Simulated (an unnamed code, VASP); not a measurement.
# PbSe: VASP beside the unnamed code

```
Pb Se
1.0
     0.00000    3.03536    3.03536
     3.03536    0.00000    3.03536
     3.03536    3.03536    0.00000
Pb Se
1 1
Direct
  0.25000 0.25000 0.25000
  0.00000 0.00000 0.00000
```

Change from the starting cell: species swapped into the CuS type (F-43m, No. 216).

Alike in both runs: task single point; functional PBE; k mesh 6 × 6 × 6; occupations gaussian, width 0.1 eV; no spin polarisation.

```csv
,VASP,unnamed code
version,VASP 6.6.1,unnamed code
potentials or method,"VASP PAW PBE potentials, release 64 (Pb_d, Se)","scalar-relativistic, plane waves, PAW"
plane-wave cutoff (eV),520,420
valence electrons in the cell,20,30
```

```csv
,VASP,unnamed code,unnamed code less VASP
gap on the k mesh at the Fermi level (eV),none,none,-
pressure (GPa),25.4,25.4,-0.04
```

A gap of «none» marks a metal or a gap that the smearing closes. With one functional, cell and mesh, what is left measures potentials, basis and numerics. VASP's potentials hold 20 valence electrons a cell and the unnamed code's 30, so a difference there can come from the potentials and not from the codes.

Spin-orbit coupling is off throughout.

Run times:

- unnamed code: 1.6 s of wall time on 1 thread of an Arm Neoverse V2, started by `dft run input.yaml --threads 1 --pin off --max-ram 2048MiB --backend cpu --events-out ev --progress --plain --runs-dir out`.

Each time is that of a single run on a shared host, so it is rough. A run may also have computed things that aren't shown. The unnamed code was a development build.
